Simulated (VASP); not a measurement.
# Mn (Pm-3m) in VASP: a series of runs

Mn is run at these levels: PBEsol; tasks: single point, relaxation of cell and atoms.

Everything below comes from runs of VASP 6.6.1. Logs are shortened: lines on timing, memory, paths and dates and some standing lists are left out, and cuts for length are marked.

## Step 1: The cell of the first run

The structure is cubic, space group Pm-3m (No. 221). The conventional cell has a = 2.253 Å, b = 2.253 Å, c = 2.253 Å, α = 90.00°, β = 90.00°, γ = 90.00°. Within 3.0 Å of Mn (site symmetry m-3m) lie 6 Mn at 2.25 Å.

This isn't the form of Mn at room conditions, which is a 58-atom cubic cell.

## Step 2: Single point, PBEsol

INCAR

```
SYSTEM = Mn
  ALGO = Normal
  EDIFF = 1E-6
  ENCUT = 500
  GGA = PS
  GGA_COMPAT = .False.
  ISIF = 2
  ISMEAR = -1
  LASPH = .True.
  LCHARG = .True.
  LELF = .True.
  LREAL = .False.
  LVHAR = .True.
  LWAVE = .False.
  NBANDS = 12
  NELM = 120
  PREC = Accurate
  SIGMA = 0.1
```

KPOINTS

```
k-points
0
Gamma
  13 13 13
  0 0 0
```

POSCAR

```
Mn
1.0
    2.2531874726      0.0000000000      0.0000000000
    0.0000000000      2.2531874726      0.0000000000
    0.0000000000      0.0000000000      2.2531874726
Mn
1
Direct
    0.0000000000      0.0000000000      0.0000000000
```

Potentials or basis: VASP PAW PBE potentials, release 64 (Mn_pv).

Launch:

```sh
$ cat potpaw_PBE.64/Mn_pv/POTCAR > POTCAR
$ mpirun -np 1 vasp_std > vasp.out
```

OUTCAR:

```text
SYSTEM = Mn
   EDIFF = 1E-6
   ENCUT = 500
   GGA = PS
   ISIF = 2
   ISMEAR = -1
   LASPH = .True.
   LREAL = .False.
   NELM = 120
   PREC = Accurate

 ion  position               nearest neighbor table
   1  0.000  0.000  0.000-

  LATTYP: Found a simple cubic cell.
 ALAT       =     2.2531874726

  Lattice vectors:

 A1 = (   2.2531874726,   0.0000000000,   0.0000000000)
 A2 = (   0.0000000000,   2.2531874726,   0.0000000000)
 A3 = (   0.0000000000,   0.0000000000,   2.2531874726)

Analysis of symmetry for initial positions (statically):
=====================================================================
 Subroutine PRICEL returns:
 Original cell was already a primitive cell.

 Routine SETGRP: Setting up the symmetry group for a
 simple cubic supercell.

 Subroutine GETGRP returns: Found 48 space group operations
 (whereof 48 operations were pure point group operations)
 out of a pool of 48 trial point group operations.

The static configuration has the point symmetry O_h .

Analysis of symmetry for dynamics (positions and initial velocities):
=====================================================================
 Subroutine PRICEL returns:
 Original cell was already a primitive cell.

 Routine SETGRP: Setting up the symmetry group for a
 simple cubic supercell.

 Subroutine GETGRP returns: Found 48 space group operations
 (whereof 48 operations were pure point group operations)
 out of a pool of 48 trial point group operations.

The dynamic configuration has the point symmetry O_h .

 Subroutine INISYM returns: Found 48 space group operations
 (whereof 48 operations are pure point group operations),
 and found     1 'primitive' translations

----------------------------------------------------------------------------------------

                                     Primitive cell

  volume of cell :      11.4391

  direct lattice vectors                    reciprocal lattice vectors
     2.253187473  0.000000000  0.000000000     0.443815711  0.000000000  0.000000000
     0.000000000  2.253187473  0.000000000     0.000000000  0.443815711  0.000000000
     0.000000000  0.000000000  2.253187473     0.000000000  0.000000000  0.443815711

  length of vectors
     2.253187473  2.253187473  2.253187473     0.443815711  0.443815711  0.443815711

  position of ions in fractional coordinates (direct lattice)
     0.000000000  0.000000000  0.000000000

  ion indices of the primitive-cell ions
   primitive index   ion index
                 1           1

----------------------------------------------------------------------------------------

 KPOINTS: k-points

Automatic generation of k-mesh.
 Grid dimensions read from file:
 generate k-points for:   13   13   13

 Generating k-lattice:

  Cartesian coordinates                     Fractional coordinates (reciprocal lattice)
     0.034139670  0.000000000  0.000000000     0.076923077  0.000000000  0.000000000
     0.000000000  0.034139670  0.000000000     0.000000000  0.076923077  0.000000000
     0.000000000  0.000000000  0.034139670     0.000000000  0.000000000  0.076923077

  Length of vectors
     0.034139670  0.034139670  0.034139670

  Shift w.r.t. Gamma in fractional coordinates (k-lattice)
     0.000000000  0.000000000  0.000000000

 Subroutine IBZKPT returns following result:
 ===========================================

 Found     84 irreducible k-points:

 Following reciprocal coordinates:
            Coordinates               Weight
  0.000000  0.000000  0.000000      1.000000
  0.076923  0.000000  0.000000      6.000000
  0.153846  0.000000  0.000000      6.000000
  0.230769  0.000000  0.000000      6.000000
  0.307692  0.000000  0.000000      6.000000
  0.384615  0.000000  0.000000      6.000000
[... 16 lines left out ...]
  0.307692  0.307692  0.000000     12.000000
  0.384615  0.307692  0.000000     24.000000
 [... further k-points ...]
   k-points           NKPTS =     84   k-points in BZ     NKDIM =     84   number of bands    NBANDS=     12
   number of dos      NEDOS =    301   number of ions     NIONS =      1
   total plane-waves  NPLWV =   4096
   dimension x,y,z NGX =    16 NGY =   16 NGZ =   16
   dimension x,y,z NGXF=    32 NGYF=   32 NGZF=   32
   ions per type =               1
   NGX,Y,Z   is equivalent  to a cutoff of  11.81, 11.81, 11.81 a.u.
   NGXF,Y,Z  is equivalent  to a cutoff of  23.61, 23.61, 23.61 a.u.
 SYSTEM =  Mn
   PREC   = accura    normal or accurate (medium, high low for compatibility)
   ISTART =      0    job   : 0-new  1-cont  2-samecut
   ICHARG =      2    charge: 1-file 2-atom 10-const
   ISPIN  =      1    spin polarized calculation?
   LNONCOLLINEAR =      F non collinear calculations
   LSORBIT =      F    spin-orbit coupling
   LASPH  =      T    aspherical Exc in radial PAW
   ENCUT  =  500.0 eV  36.75 Ry    6.06 a.u.   4.11  4.11  4.11*2*pi/ulx,y,z
   NELM   =    120;   NELMIN=  2; NELMDL= -5     # of ELM steps
   EDIFF  = 0.1E-05   stopping-criterion for ELM
   LREAL  =      F    real-space projection
[... 7 lines left out ...]
   TEBEG  =    0.0;   TEEND  =   0.0 temperature during run
   PSTRESS=    0.0 pullay stress
   NELECT =      13.0000    total number of electrons
   NUPDOWN=      -1.0000    fix difference up-down
   EMIN   =  10.00;   EMAX   =-10.00  energy-range for DOS
   EFERMI =   0.00;   METHOD = LEGACY
   ISMEAR =    -1;   SIGMA  =   0.10  broadening in eV -4-tet -1-fermi 0-gaus
   EFERMI_NEDOS =   21; number of points for ismear=-14 and -15
   IALGO  =     38    algorithm
   IMIX   =      4    mixing-type and parameters
     AMIX     =   0.40;   BMIX     =  1.00
     AMIX_MAG =   1.60;   BMIX_MAG =  1.00
  volume/ion in A,a.u.               =      11.44        77.19
  Fermi-wavevector in a.u.,A,eV,Ry     =   1.708409  3.228426 39.710817  2.918663
  Thomas-Fermi vector in A             =   2.787083
   LORBIT       =      0    0 simple, 1 ext, 2 COOP (PROOUT), +10 PAW based schemes
   GGA     = PS    functional components
   LHFCALC =     F    Hartree Fock is set to
   AEXX    =    0.0000 exact exchange contribution
   IVDW    =     0    specifies the selected vdW correction
   LEPSILON=     F    determine dielectric tensor
   LRPA    =     F    only Hartree local field effects (RPA)
 non-spin polarized calculation
  energy-cutoff  :      500.00
  volume of cell :       11.44
 maximum number of plane-waves:       298
   NGX =  9   NGY =  9   NGZ =  9

 number of electron      12.9999989 magnetization

 Free energy of the ion-electron system (eV)
  ---------------------------------------------------
  ext. energy  EPLUGINS =         0.00000000
  ---------------------------------------------------
  free energy    TOTEN  =        -8.79992264 eV

  energy without entropy =       -8.74205724  energy(sigma->0) =       -8.77098994

 E-fermi :   9.8267     XC(G=0): -13.6892

 val. band max:        9.8068332219   @ k =   0.4615   0.3077   0.0769
 cond. band min:       9.8340302793   @ k =   0.3846   0.3846   0.0769
 fundamental gap:      0.0271970575
 Fermi energy:         9.8267183007

 k-point     1 :       0.0000    0.0000    0.0000
  band No.  band energies     occupation
      1     -37.7046      2.00000
      2     -37.7046      2.00000
      3     -37.7046      2.00000
      4       1.6254      2.00000
      5       5.9795      2.00000
      6       5.9795      2.00000
      7      11.5906      0.00000
      8      11.5906      0.00000
      9      11.5906      0.00000
     10      30.6615      0.00000
     11      30.6615      0.00000
     12      30.6615      0.00000

 k-point     2 :       0.0769    0.0000    0.0000
  band No.  band energies     occupation
      1     -37.7637      2.00000
      2     -37.6997      2.00000
      3     -37.6997      2.00000
      4       1.8254      2.00000
      5       6.0205      2.00000
      6       6.1178      2.00000
      7      11.4638      0.00000
      8      11.4638      0.00000
      9      11.6004      0.00000
     10      28.8242      0.00000
     11      30.9611      0.00000
     12      30.9611      0.00000

 k-point     3 :       0.1538    0.0000    0.0000
  band No.  band energies     occupation
      1     -37.9256      2.00000
      2     -37.6857      2.00000
      3     -37.6857      2.00000
      4       2.3981      2.00000
      5       6.1358      2.00000
      6       6.5145      2.00000
      7      11.1250      0.00000
      8      11.1250      0.00000
      9      11.6278      0.00000
     10      25.7629      0.00000
     11      31.8209      0.00000
     12      31.8209      0.00000
[... 286 lines left out ...]
 k-point    23 :       0.3077    0.3077    0.0000
  band No.  band energies     occupation
      1     -38.3131      2.00000
      2     -38.2857      2.00000
      3     -37.5877      2.00000
      4       5.4921      2.00000
      5       6.9478      2.00000
      6       9.3832      1.97657
      7      10.3860      0.00742
      8      10.5421      0.00156
      9      10.8030      0.00012
     10      20.7023      0.00000
     11      24.6442      0.00000
     12      33.3538      0.00000

 k-point    24 :       0.3846    0.3077    0.0000
  band No.  band energies     occupation
      1     -38.4843      2.00000
      2     -38.2738      2.00000
      3     -37.5710      2.00000
      4       5.5019      2.00000
      5       7.0362      2.00000
      6       9.8952      0.67050
      7      10.1290      0.09281
      8      10.5417      0.00157
      9      12.0801      0.00000
     10      18.9373      0.00000
     11      25.0443      0.00000
     12      31.3107      0.00000

 [... further k-points ...]

------------------------ aborting loop because EDIFF is reached ----------------------------------------

  FORCE on cell =-STRESS in cart. coord.  units (eV):
  Direction    XX          YY          ZZ          XY          YZ          ZX
  --------------------------------------------------------------------------------------
  -------------------------------------------------------------------------------------
  Total        0.0210226      0.0210226      0.0210226      0.0000000      0.0000000      0.0000000
  in kB        2.9444607      2.9444607      2.9444607      0.0000000      0.0000000      0.0000000
  external PRESSURE =       2.9444607 kB  Pullay stress =       0.0000000 kB

 VOLUME and BASIS-vectors are now :
 -----------------------------------------------------------------------------
  energy-cutoff  :      500.00
  volume of cell :       11.44
      direct lattice vectors                 reciprocal lattice vectors
     2.253187473  0.000000000  0.000000000     0.443815711  0.000000000  0.000000000
     0.000000000  2.253187473  0.000000000     0.000000000  0.443815711  0.000000000
     0.000000000  0.000000000  2.253187473     0.000000000  0.000000000  0.443815711

 POSITION                                       TOTAL-FORCE (eV/Angst)
 -----------------------------------------------------------------------------------
      0.00000      0.00000      0.00000         0.000000      0.000000      0.000000
 -----------------------------------------------------------------------------------
    total drift:                               -0.000000      0.000000      0.000000

  FREE ENERGIE OF THE ION-ELECTRON SYSTEM (eV)
  ---------------------------------------------------
  free  energy   TOTEN  =        -8.7999226369 eV

  energy  without entropy=       -8.7420572381  energy(sigma->0) =       -8.77098994
```

Wall time 6.8 s (1 thread of Intel Xeon 8259CL, shared host); peak memory 0.09 GiB.

What came out:

| Property | Result |
| --- | --- |
| Free energy | -8.7999 eV |
| Pressure | 0.3 GPa |
| Band gap on the k mesh | zero (an odd number of electrons rules out a gap without spin polarisation) |

Caveat: the PAW data sets were made with another functional, which shifts forces and pressure a little; the run has no spin polarisation. Spin polarisation is off, so any magnetic state and its effect on volume and gap are missing.

## Step 3: Relaxation of cell and atoms, PBEsol

This run uses another cell than the first one, of 12.69 Å³/atom.

INCAR

```
ALGO = Normal ; EDIFF = 1E-7
EDIFFG = -0.01 ; ENCUT = 500
GGA = PS ; GGA_COMPAT = False
IBRION = 2 ; ISIF = 3
ISMEAR = -1 ; LASPH = True
LCHARG = False ; LREAL = False
LWAVE = False ; NELM = 120
NELMIN = 4 ; NSW = 80
PREC = Accurate ; SIGMA = 0.1
```

KPOINTS

```
k-points
0
Gamma
  13 13 13
```

POSCAR

```
Mn
1.0
    2.3324620846      0.0000000000      0.0000000000
    0.0000000000      2.3324620846      0.0000000000
    0.0000000000      0.0000000000      2.3324620846
Mn
1
Direct
    0.0000000000      0.0000000000      0.0000000000
```

Potentials or basis: VASP PAW PBE potentials, release 64 (Mn_pv).

Launch:

```sh
$ cat potpaw_PBE.64/Mn_pv/POTCAR > POTCAR
$ mpirun -np 1 vasp_std > vasp.out
```

Wall time 26 s (1 thread of Intel Xeon 8259CL, shared host); peak memory 0.1 GiB.

The run converged. Its results:

```yaml
Free_energy: -8.8006 eV
Relaxed_volume: 11.46 Å³/atom
Relaxed_cell: a = 2.255 Å, b = 2.255 Å, c = 2.255 Å, α = 90.00°, β = 90.00°, γ = 90.00°
Space_group_after_relaxing_to_0.1_Å: Pm-3m (No. 221)
Energy_gained_by_relaxing: 81.4 meV/atom
Ionic_steps: 4
Pressure_after_relaxing: -0.1 GPa
Band_gap_on_the_k_mesh: zero (an odd number of electrons rules out a gap without spin polarisation)
```

Step by step:
| step | energy change (eV) | largest force (eV/Å) | pressure (GPa) | volume (Å³) |
| --- | --- | --- | --- | --- |
| 1 | 0.0000 | 0.0000 | -19.33 | 12.69 |
| 2 | 0.0717 | 0.0000 | 39.87 | 10.08 |
| 3 | -0.0813 | 0.0000 | -0.72 | 11.49 |
| 4 | -0.0814 | 0.0000 | -0.11 | 11.46 |

Final structure:
```
Mn
1.0
     2.25482    0.00000    0.00000
     0.00000    2.25482    0.00000
     0.00000    0.00000    2.25482
Mn
1
Direct
  0.00000 0.00000 0.00000
```

Levels at points of the mesh, in eV from the Fermi level:
| k point | band 4 | band 5 | band 6 | band 7 | band 8 | band 9 |
| --- | --- | --- | --- | --- | --- | --- |
| (0.00, 0.00, 0.00) | -8.19 | -3.84 | -3.84 | 1.76 | 1.76 | 1.76 |

Caveat: the PAW data sets were made with another functional, which shifts forces and pressure a little; the run has no spin polarisation. Spin polarisation is off, so any magnetic state and its effect on volume and gap are missing.

The gap in the log of VASP goes by the Fermi energy; the results here count the filled bands.